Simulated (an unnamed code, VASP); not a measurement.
BaCaS2: VASP beside the unnamed code

The input INCAR:

```
SYSTEM = BaCaS2
ALGO     = Normal         ! electronic algorithm
EDIFF    = 1E-6           ! SCF threshold, eV
ENCUT    = 520            ! plane-wave cutoff, eV
GGA      = PE             ! functional
ISIF     = 2              ! what is computed and relaxed
ISMEAR   = 0              ! smearing method
LASPH    = .TRUE.         ! aspherical terms in the spheres
LCHARG   = .FALSE.        ! write CHGCAR
LREAL    = .FALSE.        ! projectors in reciprocal space
LWAVE    = .FALSE.        ! write WAVECAR
NBANDS   = 24             ! bands
NELM     = 100            ! most SCF steps
PREC     = Accurate       ! precision mode
SIGMA    = 0.01           ! smearing width, eV
```

KPOINTS

```
k-points
0
G
  6 6 4
  0 0 0
```

The input POSCAR:

```
BaCaS2
1.0
    4.2953841143      0.0000000000      0.0000000000
    0.0000000000      4.2953841143      0.0000000000
    0.0000000000      0.0000000000      6.0645955453
Ca S Ba
1 2 1
Direct
    0.0000000000      0.0000000000      0.0000000000
    0.0000000000      0.0000000000      0.5000000000
    0.5000000000      0.5000000000      0.0000000000
    0.5000000000      0.5000000000      0.5000000000
```

Input for the unnamed code:

```yaml
crystal:
  lattice:
    - [4.2953841143, 0.0, 0.0]
    - [0.0, 4.2953841143, 0.0]
    - [0.0, 0.0, 6.0645955453]
  atoms:
    - { symbol: Ca, position: [0.0, 0.0, 0.0] }
    - { symbol: S, position: [0.0, 0.0, 0.5] }
    - { symbol: Ba, position: [0.5, 0.5, 0.5] }
    - { symbol: S, position: [0.5, 0.5, 0.0] }
kpoints:
  mp_grid: { grid: [6, 6, 4] }
hamiltonian:
  xc: pbe
scf:
  occupations: { method: fixed }
  n_extra_bands: 5
output:
  forces: true
  stress: true
  eigenvalues: true
```

Alike in both runs: task single point; functional PBE; k mesh 6 × 6 × 4; no spin polarisation.

|  | VASP | unnamed code |
| --- | --- | --- |
| version | VASP 6.6.1 | unnamed code |
| potentials or method | VASP PAW PBE potentials, release 64 (Ca_sv, S, Ba_sv) | plane waves, PAW |
| plane-wave cutoff (eV) | 520 | 420 |
| occupations | gaussian, width 0.01 eV | fixed |
| valence electrons in the cell | 32 | 32 |

```csv
,VASP,unnamed code,unnamed code less VASP
gap on the k mesh at the Fermi level (eV),2.08,2.16,+0.086
pressure (GPa),2.1,1.5,-0.58
```

Spin-orbit coupling is off throughout.

Run times:

|  | VASP | unnamed code |
| --- | --- | --- |
| wall time | not given | 2 s |
| run on | 1 core | 2 threads |
| processor | Intel Xeon 8259CL | Arm Neoverse V2 |
| launch command | `mpirun -np 1 vasp_std > vasp.out` | `dft run input.yaml --threads 2 --pin off --max-ram 2764MiB --backend cpu --events-out ev --progress --plain --runs-dir out` |

Each time is that of a single run on a shared host, so it is rough. A run may also have computed things that aren't shown. The unnamed code was a development build. These times show the scale of the cost.
